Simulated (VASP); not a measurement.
# Br (C2/c) in VASP: further runs

Runs on Br. Level: PBE+D3(BJ). Tasks: single point.

Program: VASP 6.6.1. These are calculated values, not measurements. Logs are shortened: lines on timing, memory, paths and dates and some standing lists are left out, and cuts for length are marked.

## (1) The cell of the first run

It takes space group C2/c (No. 15, monoclinic). The conventional cell has a = 6.988 Å, b = 4.151 Å, c = 8.588 Å, α = 90.00°, β = 93.43°, γ = 90.00°. Br (site symmetry 1) has 3 Br at 2.40 to 3.06 Å within 3.2 Å.

## (2) Single point, PBE+D3(BJ) (shear of c along a, cell held: -6.0 %, then relaxed in part)

The input, INCAR:

```
SYSTEM = Br
ALGO = Normal ; EDIFF = 1E-6
ENCUT = 520 ; GGA = PE
ISIF = 2 ; ISMEAR = 0
IVDW = 12 ; LASPH = .TRUE.
LCHARG = .FALSE. ; LREAL = .FALSE.
LWAVE = .FALSE. ; NBANDS = 38
NELM = 60 ; PREC = Accurate
SIGMA = 0.02
```

The input, KPOINTS:

```
k-points
0
G
  4 8 4
  0 0 0
```

The input, POSCAR:

```
Br
1.0
    6.9880430143      0.0000000000      0.0000000000
    0.0000000000      4.1514961186      0.0000000000
   -0.5143702882      0.0000000000      8.5728381361
Br
8
Direct
    0.5001171993      0.3496652641      0.1190631247
    0.4998828007      0.8496652641      0.3809368753
    0.4998828007      0.6503347359      0.8809368753
    0.5001171993      0.1503347359      0.6190631247
    0.0001171993      0.8496652641      0.1190631247
   -0.0001171993      0.3496652641      0.3809368753
   -0.0001171993      0.1503347359      0.8809368753
    0.0001171993      0.6503347359      0.6190631247
```

Potentials or basis: VASP PAW PBE potentials, release 64 (Br).

Run with:

```sh
$ cat potpaw_PBE.64/Br/POTCAR > POTCAR
$ mpirun -np 1 vasp_std > vasp.out
```

OUTCAR:

```text
SYSTEM = Br
   EDIFF = 1E-6
   ENCUT = 520
   GGA = PE
   ISIF = 2
   ISMEAR = 0
   IVDW = 12
   LASPH = .TRUE.
   LREAL = .FALSE.
   NELM = 60
   PREC = Accurate
 IVDW          = 12

 ion  position               nearest neighbor table
   1  0.500  0.350  0.119-   3 2.40
   2  0.500  0.850  0.381-   4 2.40
   3  0.500  0.650  0.881-   1 2.40
   4  0.500  0.150  0.619-   2 2.40
   5  0.000  0.850  0.119-   7 2.40
   6  1.000  0.350  0.381-   8 2.40
   7  1.000  0.150  0.881-   5 2.40
   8  0.000  0.650  0.619-   6 2.40

  LATTYP: Found a simple monoclinic cell.
 ALAT       =     6.9880430143
 B/A-ratio  =     0.5940856560
 C/A-ratio  =     1.2289929189
 COS(beta)  =    -0.0598922907

  Lattice vectors:

 A1 = (   6.9880430143,   0.0000000000,   0.0000000000)
 A2 = (   0.0000000000,   4.1514961186,   0.0000000000)
 A3 = (  -0.5143702882,   0.0000000000,   8.5728381361)

Analysis of symmetry for initial positions (statically):
=====================================================================
 Subroutine PRICEL returns following result:

  LATTYP: Found a base centered monoclinic cell.
 ALAT       =     6.9880430143
 B/A-ratio  =     0.5940856560
 C/A-ratio  =     1.2289929189
 COS(beta)  =    -0.0598922907

  Lattice vectors:

 A1 = (   3.4940215071,  -2.0757480593,   0.0000000000)
 A2 = (   3.4940215071,   2.0757480593,   0.0000000000)
 A3 = (  -0.5143702882,   0.0000000000,   8.5728381361)

   2 primitive cells build up your supercell.

 Routine SETGRP: Setting up the symmetry group for a
 simple monoclinic supercell.

 Subroutine GETGRP returns: Found  4 space group operations
 (whereof  2 operations were pure point group operations)
 out of a pool of  4 trial point group operations.

The static configuration has the point symmetry S_2 .
 The point group associated with its full space group is C_2h.

Analysis of symmetry for dynamics (positions and initial velocities):
=====================================================================
 Subroutine PRICEL returns following result:

  LATTYP: Found a base centered monoclinic cell.
 ALAT       =     6.9880430143
 B/A-ratio  =     0.5940856560
 C/A-ratio  =     1.2289929189
 COS(beta)  =    -0.0598922907

  Lattice vectors:

 A1 = (   3.4940215071,  -2.0757480593,   0.0000000000)
 A2 = (   3.4940215071,   2.0757480593,   0.0000000000)
 A3 = (  -0.5143702882,   0.0000000000,   8.5728381361)

   2 primitive cells build up your supercell.

 Routine SETGRP: Setting up the symmetry group for a
 simple monoclinic supercell.

 Subroutine GETGRP returns: Found  4 space group operations
 (whereof  2 operations were pure point group operations)
 out of a pool of  4 trial point group operations.

The dynamic configuration has the point symmetry S_2 .
 The point group associated with its full space group is C_2h.

 Subroutine INISYM returns: Found  4 space group operations
 (whereof  2 operations are pure point group operations),
 and found     2 'primitive' translations

----------------------------------------------------------------------------------------

                                     Primitive cell

  volume of cell :     124.3526

  direct lattice vectors                    reciprocal lattice vectors
     3.494021507 -2.075748059  0.000000000     0.143101581 -0.240877017  0.008586095
     3.494021507  2.075748059  0.000000000     0.143101581  0.240877017  0.008586095
    -0.514370288  0.000000000  8.572838136     0.000000000  0.000000000  0.116647484

  length of vectors
     4.064100921  4.064100921  8.588255382     0.280309687  0.280309687  0.116647484

  position of ions in fractional coordinates (direct lattice)
     0.150451935  0.849782463  0.119063125
     0.650217537  0.349548065  0.380936875
     0.849548065  0.150217537  0.880936875
     0.349782463  0.650451935  0.619063125

  ion indices of the primitive-cell ions
   primitive index   ion index
                 1           1
                 2           6
                 3           3
                 4           4

----------------------------------------------------------------------------------------

 KPOINTS: k-points

Automatic generation of k-mesh.
 Grid dimensions read from file:
 generate k-points for:    4    8    4

 Generating k-lattice:

  Cartesian coordinates                     Fractional coordinates (reciprocal lattice)
     0.035775395  0.000000000  0.002146524     0.250000000  0.000000000 -0.000000000
     0.000000000  0.030109627  0.000000000     0.000000000  0.125000000  0.000000000
     0.000000000  0.000000000  0.029161871     0.000000000  0.000000000  0.250000000

  Length of vectors
     0.035839733  0.030109627  0.029161871

  Shift w.r.t. Gamma in fractional coordinates (k-lattice)
     0.000000000  0.000000000  0.000000000

 Subroutine IBZKPT returns following result:
 ===========================================

 Found     50 irreducible k-points:

 Following reciprocal coordinates:
            Coordinates               Weight
  0.000000  0.000000  0.000000      1.000000
  0.250000  0.000000 -0.000000      2.000000
  0.500000  0.000000 -0.000000      1.000000
  0.000000  0.125000  0.000000      2.000000
  0.250000  0.125000 -0.000000      4.000000
  0.500000  0.125000 -0.000000      2.000000
[... 16 lines left out ...]
 -0.250000  0.125000  0.250000      4.000000
  0.000000  0.250000  0.250000      4.000000
 [... further k-points ...]
   k-points           NKPTS =     50   k-points in BZ     NKDIM =     50   number of bands    NBANDS=     38
   number of dos      NEDOS =    301   number of ions     NIONS =      8
   total plane-waves  NPLWV = 110592
   dimension x,y,z NGX =    54 NGY =   32 NGZ =   64
   dimension x,y,z NGXF=   108 NGYF=   64 NGZF=  128
   ions per type =               8
   NGX,Y,Z   is equivalent  to a cutoff of  12.85, 12.81, 12.39 a.u.
   NGXF,Y,Z  is equivalent  to a cutoff of  25.69, 25.63, 24.78 a.u.
 SYSTEM =  Br
   PREC   = accura    normal or accurate (medium, high low for compatibility)
   ISTART =      0    job   : 0-new  1-cont  2-samecut
   ICHARG =      2    charge: 1-file 2-atom 10-const
   ISPIN  =      1    spin polarized calculation?
   LNONCOLLINEAR =      F non collinear calculations
   LSORBIT =      F    spin-orbit coupling
   LASPH  =      T    aspherical Exc in radial PAW
   ENCUT  =  520.0 eV  38.22 Ry    6.18 a.u.  12.99  7.72 15.97*2*pi/ulx,y,z
   NELM   =     60;   NELMIN=  2; NELMDL= -5     # of ELM steps
   EDIFF  = 0.1E-05   stopping-criterion for ELM
   LREAL  =      F    real-space projection
   EDIFFG = 0.1E-04   stopping-criterion for IOM
   NSW    =      0    number of steps for IOM
   IBRION =     -1    ionic relax: 0-MD 1-quasi-New 2-CG
   NFREE  =      0    steps in history (QN), initial steepest desc. (CG)
   ISIF   =      2    stress and relaxation
   ISYM   =      2    0-nonsym 1-usesym 2-fastsym
   POTIM  = 0.5000    time-step for ionic-motion
   TEBEG  =    0.0;   TEEND  =   0.0 temperature during run
   PSTRESS=    0.0 pullay stress
   NELECT =      56.0000    total number of electrons
   NUPDOWN=      -1.0000    fix difference up-down
   EMIN   =  10.00;   EMAX   =-10.00  energy-range for DOS
   EFERMI =   0.00;   METHOD = LEGACY
   ISMEAR =     0;   SIGMA  =   0.02  broadening in eV -4-tet -1-fermi 0-gaus
   EFERMI_NEDOS =   21; number of points for ismear=-14 and -15
   IALGO  =     38    algorithm
   IMIX   =      4    mixing-type and parameters
     AMIX     =   0.40;   BMIX     =  1.00
     AMIX_MAG =   1.60;   BMIX_MAG =  1.00
  volume/ion in A,a.u.               =      31.09       209.79
  Fermi-wavevector in a.u.,A,eV,Ry     =   0.995962  1.882094 13.496154  0.991939
  Thomas-Fermi vector in A             =   2.128017
   LORBIT       =      0    0 simple, 1 ext, 2 COOP (PROOUT), +10 PAW based schemes
   GGA     = PE    functional components
   LHFCALC =     F    Hartree Fock is set to
   AEXX    =    0.0000 exact exchange contribution
   IVDW    =    12    specifies the selected vdW correction
   LEPSILON=     F    determine dielectric tensor
   LRPA    =     F    only Hartree local field effects (RPA)
 non-spin polarized calculation
 Gauss-broadening in eV      SIGMA  =   0.02
  energy-cutoff  :      520.00
  volume of cell :      248.71
 maximum number of plane-waves:      6723
 NGX is ok and might be reduce to    54

 number of electron      56.0000005 magnetization

 Free energy of the ion-electron system (eV)
  ---------------------------------------------------
  ext. energy  EPLUGINS =         0.00000000
  ---------------------------------------------------
  free energy    TOTEN  =       -12.92052708 eV

  energy without entropy =      -12.92052708  energy(sigma->0) =      -12.92052708

 E-fermi :   0.5147     XC(G=0):  -8.2814

 val. band max:        0.3855528959   @ k =   0.0000   0.0000   0.0000
 cond. band min:       1.7161037516   @ k =   0.0000   0.1250   0.0000
 fundamental gap:      1.3305508557
 Fermi energy:         0.5147107195

 k-point     1 :       0.0000    0.0000    0.0000
  band No.  band energies     occupation
      1     -15.5225      2.00000
      2     -15.2873      2.00000
      3     -14.8472      2.00000
      4     -14.6866      2.00000
      5     -13.3943      2.00000
      6     -13.1966      2.00000
[... 30 lines left out ...]
     37       8.1529      0.00000
     38       8.5453      0.00000

 k-point     2 :       0.2500    0.0000   -0.0000
  band No.  band energies     occupation
      1     -15.4895      2.00000
      2     -15.3233      2.00000
      3     -14.8244      2.00000
      4     -14.7109      2.00000
      5     -13.3661      2.00000
      6     -13.2264      2.00000
[... 30 lines left out ...]
     37       8.2364      0.00000
     38       8.8459      0.00000
[... 859 lines left out ...]
     37       8.6330      0.00000
     38       8.8514      0.00000

 k-point    24 :       0.0000    0.2500    0.2500
  band No.  band energies     occupation
      1     -15.2790      2.00000
      2     -15.0948      2.00000
      3     -14.9242      2.00000
      4     -14.8018      2.00000
      5     -13.0970      2.00000
      6     -12.9673      2.00000
[... 30 lines left out ...]
     37       8.9054      0.00000
     38       8.9338      0.00000

 [... further k-points ...]

------------------------ aborting loop because EDIFF is reached ----------------------------------------

 Edisp (eV)   -1.85327

 E8    (eV) :    -0.7340

  FORCE on cell =-STRESS in cart. coord.  units (eV):
  Direction    XX          YY          ZZ          XY          YZ          ZX
  --------------------------------------------------------------------------------------
  -------------------------------------------------------------------------------------
  Total       0.07320    -0.06648     0.02503     0.00000     0.00000     0.26442
  in kB       0.47155    -0.42829     0.16124     0.00000     0.00000     1.70339
  external pressure =        0.07 kB  Pullay stress =        0.00 kB

 VOLUME and BASIS-vectors are now :
 -----------------------------------------------------------------------------
  energy-cutoff  :      520.00
  volume of cell :      248.71
      direct lattice vectors                 reciprocal lattice vectors
     6.988043014  0.000000000  0.000000000     0.143101581  0.000000000  0.008586095
     0.000000000  4.151496119  0.000000000     0.000000000  0.240877017  0.000000000
    -0.514370288  0.000000000  8.572838136     0.000000000  0.000000000  0.116647484

 POSITION                                       TOTAL-FORCE (eV/Angst)
 -----------------------------------------------------------------------------------
      3.43360      1.45163      1.02071        -0.000447     -0.003220      0.006772
      3.29726      3.52738      3.26571         0.000447     -0.003220     -0.006772
      3.04007      2.69986      7.55213         0.000447      0.003220     -0.006772
      3.17641      0.62411      5.30713        -0.000447      0.003220      0.006772
     -0.06042      3.52738      1.02071        -0.000447     -0.003220      0.006772
      6.79128      1.45163      3.26571         0.000447     -0.003220     -0.006772
      6.53410      0.62411      7.55213         0.000447      0.003220     -0.006772
     -0.31761      2.69986      5.30713        -0.000447      0.003220      0.006772
 -----------------------------------------------------------------------------------
    total drift:                               -0.000000      0.000000     -0.000000

  FREE ENERGIE OF THE ION-ELECTRON SYSTEM (eV)
  ---------------------------------------------------
  free  energy   TOTEN  =       -14.7738010236 eV

  energy  without entropy=      -14.7738010236  energy(sigma->0) =      -14.77380102
```

It took 4.7 min on 1 thread of Intel Xeon Platinum 8488C (Sapphire Rapids), shared host; peak memory 0.51 GiB.

What came out:

- Free energy: -14.7738 eV
- Pressure: 0.0 GPa
- Largest force: 0.008 eV/Å
- Band gap on the k mesh: 1.33 eV
- Dispersion energy per atom: -0.232 eV

Forces on the atoms (eV/Å):
```
Br   0.000 -0.003  0.007
Br   0.000 -0.003 -0.007
Br   0.000  0.003 -0.007
Br   0.000  0.003  0.007
Br   0.000 -0.003  0.007
Br   0.000 -0.003 -0.007
Br   0.000  0.003 -0.007
Br   0.000  0.003  0.007
```

Levels at points of the mesh, in eV from the valence-band top:
```tsv
k point	band 25	band 26	band 27	band 28	band 29	band 30	band 31	band 32
(0.00, 0.00, 0.00)	-0.58	-0.42	-0.20	0.00	1.34	1.38	2.10	2.30
(0.50, 0.00, 0.00)	-0.63	-0.63	-0.12	-0.12	1.37	1.37	2.20	2.20
(0.00, 0.50, 0.00)	-1.09	-1.09	-0.36	-0.36	2.43	2.43	2.47	2.47
(0.50, 0.50, 0.00)	-0.73	-0.73	-0.58	-0.58	2.42	2.42	2.47	2.47
(0.00, 0.00, 0.50)	-0.94	-0.94	-0.18	-0.18	1.56	1.56	1.64	1.64
(0.50, 0.00, 0.50)	-0.62	-0.62	-0.39	-0.39	1.64	1.64	1.64	1.64
(0.00, 0.50, 0.50)	-0.09	-0.09	-0.09	-0.09	1.78	1.78	1.78	1.78
(0.50, 0.50, 0.50)	-0.07	-0.07	-0.01	-0.01	1.74	1.74	1.80	1.80
```

Caveat: the cell differs from its parent crystal (shear of c along a, cell held: -6.0 %, then relaxed in part). A k mesh can miss the band edges.

[end of part 1 of 2]
